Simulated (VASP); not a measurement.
Si5PdW: single point with PBE

The system is Si5PdW.

```
CELL_PARAMETERS angstrom
5.55687 0.00000 0.00000
0.00000 5.55687 0.00000
0.00000 0.00000 4.29973
ATOMIC_POSITIONS crystal
Si 0.00000 0.00000 0.36464
Si 0.79653 0.50000 0.02541
Si 0.20347 0.50000 0.02541
Si 0.50000 0.79653 0.02541
Si 0.50000 0.20347 0.02541
Pd 0.00000 0.00000 0.86483
W 0.50000 0.50000 0.51576
```

The cell was generated, and may not be a known phase.

- Program: VASP 6.6.1
- Task: single point
- Functional: PBE
- Potentials or basis: VASP PAW PBE potentials, release 64 (Si, Pd, W_sv)
- Cutoff: 500 eV
- k mesh: 3 × 3 × 4
- Occupations: gaussian, width 0.2 eV
- Spin: no spin polarisation

| Quantity | Value |
| --- | --- |
| Pressure | 0.2 GPa |
| Largest force | 0.037 eV/Å |
| Band gap on the k mesh | zero (bands 22 and 23 overlap by 0.33 eV) |

Forces in eV/Å, atoms in the order of the input:
```
Si   0.000  0.000  0.031
Si  -0.037  0.000  0.001
Si   0.037  0.000  0.001
Si   0.000 -0.037  0.001
Si   0.000  0.037  0.001
Pd   0.000  0.000 -0.032
W    0.000  0.000 -0.001
```

Levels at points of the mesh, in eV from the Fermi level:
```tsv
k point	band 20	band 21	band 22	band 23	band 24	band 25
(0.00, 0.00, 0.00)	-1.26	-1.26	-0.89	0.08	0.90	1.54
(0.00, 0.00, 0.50)	-0.52	-0.52	-0.09	-0.09	0.16	0.49
```

Run time: 38 s on 1 thread of Intel Xeon 8481C (shared host), peak memory 0.24 GiB.

Caveat: the k points lie up to 0.38 Å⁻¹ apart; spin-orbit coupling is left out, which moves the levels of the heavy elements.
